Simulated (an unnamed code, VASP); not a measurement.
**Bi2Se3: VASP beside the unnamed code**

```xyz
5
Lattice="2.0526 1.1851 9.2951 -2.0526 1.1851 9.2951 0.0000 -2.3701 9.2951" Properties=species:S:1:pos:R:3 pbc="T T T"
Bi    0.0000    0.0000   11.1916
Bi    0.0000    0.0000   16.6937
Se    0.0000    0.0000    0.0000
Se    0.0000    0.0000    5.8354
Se    0.0000    0.0000   22.0498
```

Alike in both runs: functional LDA; k mesh 8 × 8 × 8; no spin polarisation.

The unnamed code relaxed the structure, and its values are those at the end. VASP's run is a single point on that final structure, the one shown.

|  | VASP | unnamed code |
| --- | --- | --- |
| version | VASP 6.6.1 | unnamed code |
| potentials or method | VASP PAW LDA potentials, release 64 (Bi_d, Se) | scalar-relativistic, plane waves, PAW |
| plane-wave cutoff (eV) | 500 | 420 |
| occupations | gaussian, width 0.01 eV | fixed |
| valence electrons in the cell | 48 | 78 |

|  | VASP | unnamed code | unnamed code less VASP |
| --- | --- | --- | --- |
| gap on the k mesh at the Fermi level (eV) | 0.04 | 0.03 | -0.008 |
| least direct gap on the mesh (eV) | 0.04 | 0.03 | -0.008 |
| pressure (GPa) | 0.2 | 0.0 | -0.19 |
| rms of the force components (eV/Å) | 0.013 | 0.000 | -0.0127 |

LDA's correlation is that of Perdew and Zunger in VASP and of Perdew and Wang (1992) in the unnamed code. VASP's potentials hold 48 valence electrons a cell and the unnamed code's 78, so a difference there can come from the potentials and not from the codes.

Neither program's run includes spin-orbit coupling.

Cost of the runs:

|  | VASP | unnamed code |
| --- | --- | --- |
| wall time | not given | 60 s |
| run on | 1 core | 8 threads |
| processor | virtual AMD Turin | Arm Neoverse N1 |
| launch command | `mpirun -np 1 vasp_std > vasp.out` | `dft run input.yaml --threads 8 --pin off --max-ram 20480MiB --backend cpu --events-out ev --progress --plain --runs-dir out` |

Each time is that of a single run on a host shared with other jobs, which can slow it. The unnamed code's time covers its whole relaxation, of 8 steps. The unnamed code was a development build. These times show the scale of the cost.
